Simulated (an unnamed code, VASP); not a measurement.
**SnO: VASP beside the unnamed code**

```
Sn O
1.0
     3.79265    0.00000    0.00000
     0.00000    3.79265    0.00000
     0.00000    0.00000    4.75821
Sn O
2 2
Cartesian
  1.8963 0.0000 1.1469
  0.0000 1.8963 3.6113
  0.0000 0.0000 0.0000
  1.8963 1.8963 0.0000
```

Alike in both runs: task single point; functional PBE; k mesh 6 × 6 × 6; occupations fermi-dirac, width 0.02 eV; no spin polarisation.

```csv
,VASP,unnamed code
version,VASP 6.6.1,unnamed code
potentials or method,"VASP PAW PBE potentials, release 64 (Sn_d, O_h)","plane waves, PAW"
plane-wave cutoff (eV),1340,420
valence electrons in the cell,40,40
```

The unnamed code gave:

```
pressure (GPa)                                                : 5.4
traceless stress, the component that is largest in VASP (GPa) : -0.61
rms of the force components (eV/Å)                            : 0.202
```

Task: Which values does VASP return?

Result: Pressure (GPa): 5.6; traceless stress, the component that is largest in VASP (GPa): -0.59; rms of the force components (eV/Å): 0.234.

Atom by atom the forces differ by 0.032 eV/Å (rms over components).

Run times:

|  | VASP | unnamed code |
| --- | --- | --- |
| wall time | not given | 2.5 s |
| run on | 1 core | 2 threads |
| processor | AMD EPYC 7R13 (Zen 3) | not recorded |
| launch command | `mpirun -np 1 vasp_std > vasp.out` | `dft run input.yaml --threads 2 --pin off --max-ram 2211MiB --backend cpu --events-out ev --progress --plain --runs-dir out` |

Each run was timed once on a shared host, so it is rough. A run may also have computed things that aren't shown. The unnamed code was a development build.
